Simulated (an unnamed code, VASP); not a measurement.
**Al2O3 in VASP and in the unnamed code**

File INCAR:

```
PREC = Accurate
ENCUT = 520
EDIFF = 1E-6
ISMEAR = -1
SIGMA = 0.05
LREAL = F
LASPH = T
NELM = 100
ALGO = Normal
ISIF = 2
LWAVE = F
LCHARG = T
LELF = T
LVHAR = T
NBANDS = 20
```

The input KPOINTS:

```
regular mesh
0
Gamma
  10 10 4
```

Contents of POSCAR:

```
Al2O3
1.0
    3.0174825440      0.0000000000      0.0000000000
   -1.5087412720      2.6132165386      0.0000000000
    0.0000000000      0.0000000000      7.5746360022
Al O
2 3
Direct
    0.0000000000      0.0000000000      0.7220490000
    0.0000000000      0.0000000000      0.2779510000
    0.0000000000      0.0000000000      0.5000000000
    0.6666666667      0.3333333333      0.8005460000
    0.3333333333      0.6666666667      0.1994540000
```

Contents of input.yaml:

```yaml
crystal:
  lattice:
    - [3.017482544, 0.0, 0.0]
    - [-1.508741272, 2.6132165386, 0.0]
    - [0.0, 0.0, 7.5746360022]
  atoms:
    - { symbol: Al, position: [0.0, 0.0, 0.722049] }
    - { symbol: Al, position: [0.0, 0.0, 0.277951] }
    - { symbol: O, position: [0.0, 0.0, 0.5] }
    - { symbol: O, position: [0.6666666667, 0.3333333333, 0.800546] }
    - { symbol: O, position: [0.3333333333, 0.6666666667, 0.199454] }
hamiltonian:
  xc: lda
  pseudopotentials: { kind: paw }
kpoints:
  mp_grid: { grid: [10, 10, 4] }
  band_path:
    path:
      - [[0.0, 0.0, 0.0], [0.5, 0.0, 0.0], [0.3333333333, 0.3333333333, 0.0], [0.0, 0.0, 0.0], [0.0, 0.0, 0.5], [0.5, 0.0, 0.5], [0.3333333333, 0.3333333333, 0.5], [0.0, 0.0, 0.5]]
      - [[0.5, 0.0, 0.5], [0.5, 0.0, 0.0]]
      - [[0.3333333333, 0.3333333333, 0.0], [0.3333333333, 0.3333333333, 0.5]]
    npoints: 14
scf:
  occupations: { method: fermi_dirac, width: 0.05 }
  n_extra_bands: 12
output:
  forces: true
  stress: true
  eigenvalues: true
  fatbands: true
  write_density: true
  write_potential: true
  elf: true
  volumetric_format: npy
```

Alike in both runs: functional LDA; k mesh 10 × 10 × 4; occupations fermi-dirac, width 0.05 eV; no spin polarisation.

```csv
,VASP,unnamed code
version,VASP 6.6.1,unnamed code
potentials or method,"VASP PAW LDA potentials, release 64 (Al, O)",unnamed-code PAW
plane-wave cutoff (eV),520,420
valence electrons in the cell,24,24
task,single point,band structure
```

The unnamed code gave:

| Item | Value |
| --- | --- |
| gap on the k mesh at the Fermi level (eV) | 2.20 |
| least direct gap on the mesh (eV) | 2.20 |
| pressure (GPa) | -8.3 |
| traceless stress, the component that is largest in VASP (GPa) | -0.05 |
| rms of the force components (eV/Å) | 0.188 |

Task: Estimate VASP's values.

Result: gap on the k mesh at the Fermi level (eV): 2.19; least direct gap on the mesh (eV): 2.19; pressure (GPa): -7.6; traceless stress, the component that is largest in VASP (GPa): 0.47; rms of the force components (eV/Å): 0.162.

LDA's correlation is that of Perdew and Zunger in VASP and of Perdew and Wang (1992) in the unnamed code. Atom by atom the forces differ by 0.045 eV/Å (rms over components).

Time and hardware:

- unnamed code: 7.2 s of wall time on 1 thread of an Intel Xeon at 2.3 GHz, started by `dft run input.yaml --threads 1 --pin off --max-ram 3584MiB --backend cpu --events-out ev --progress --plain --runs-dir out`.

Each run was timed once on a shared host, so it is rough. A time includes anything else that the run computed. The unnamed code was a development build.
